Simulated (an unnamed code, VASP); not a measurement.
One calculation of NaLu, two programs

File INCAR:

```
SYSTEM = NaLu
ALGO = Normal
EDIFF = 1E-6
ENCUT = 520
GGA = PE
ISIF = 2
ISMEAR = 0
LASPH = .True.
LCHARG = .False.
LREAL = .False.
LWAVE = .False.
NBANDS = 23
NELM = 100
PREC = Accurate
SIGMA = 0.1
```

File KPOINTS:

```
k-points
0
Gamma
  6 6 6
  0 0 0
```

File POSCAR:

```
NaLu
1.0
    3.5840705100      0.0000000000      0.0000000000
    0.0000000000      3.5840705100      0.0000000000
    0.0000000000      0.0000000000      3.5840705100
Na Lu
1 1
Direct
    0.0000000000      0.0000000000      0.0000000000
    0.5000000000      0.5000000000      0.5000000000
```

Input for the unnamed code:

```yaml
crystal:
  lattice:
    - [3.58407051, 0.0, 0.0]
    - [0.0, 3.58407051, 0.0]
    - [0.0, 0.0, 3.58407051]
  atoms:
    - { symbol: Na, position: [0.0, 0.0, 0.0] }
    - { symbol: Lu, position: [0.5, 0.5, 0.5] }
basis:
  ecutwfc: 420
kpoints:
  mp_grid: { grid: [6, 6, 6] }
hamiltonian:
  xc: pbe
scf:
  occupations: { method: gaussian, width: 0.1 }
  lower_state_search: "off"
output:
  forces: true
  stress: true
  eigenvalues: true
```

Change from the starting cell: species swapped into the SrTl type (Pm-3m, No. 221).

Alike in both runs: task single point; functional PBE; k mesh 6 × 6 × 6; occupations gaussian, width 0.1 eV; no spin polarisation.

|  | VASP | unnamed code |
| --- | --- | --- |
| version | VASP 6.6.1 | unnamed code |
| potentials or method | VASP PAW PBE potentials, release 64 (Na_pv, Lu) | scalar-relativistic, plane waves, PAW |
| plane-wave cutoff (eV) | 520 | 420 |
| valence electrons in the cell | 32 | 34 |

|  | VASP | unnamed code | unnamed code less VASP |
| --- | --- | --- | --- |
| gap on the k mesh at the Fermi level (eV) | none | none | - |
| pressure (GPa) | 12.1 | 12.1 | -0.07 |

A gap of «none» marks a metal or a gap that the smearing closes. With one functional, cell and mesh, what is left measures potentials, basis and numerics. VASP's potentials hold 32 valence electrons a cell and the unnamed code's 34, so a difference there can come from the potentials and not from the codes.

Neither program's run includes spin-orbit coupling.

How long it took:

|  | unnamed code | VASP |
| --- | --- | --- |
| wall time | 1.7 s | not given |
| run on | 1 thread | 1 core |
| processor | AMD EPYC 7R43 (Zen 3) | Intel Xeon Platinum 8259CL (Skylake/Cascade Lake) |
| launch command | `dft run input.yaml --threads 1 --pin off --max-ram 2048MiB --backend cpu --events-out ev --progress --plain --runs-dir out` | `mpirun -np 1 vasp_std > vasp.out` |

Each run was timed once on a host shared with other jobs, which can slow it. A time includes anything else that the run computed. The unnamed code was a development build. These times show the scale of the cost.
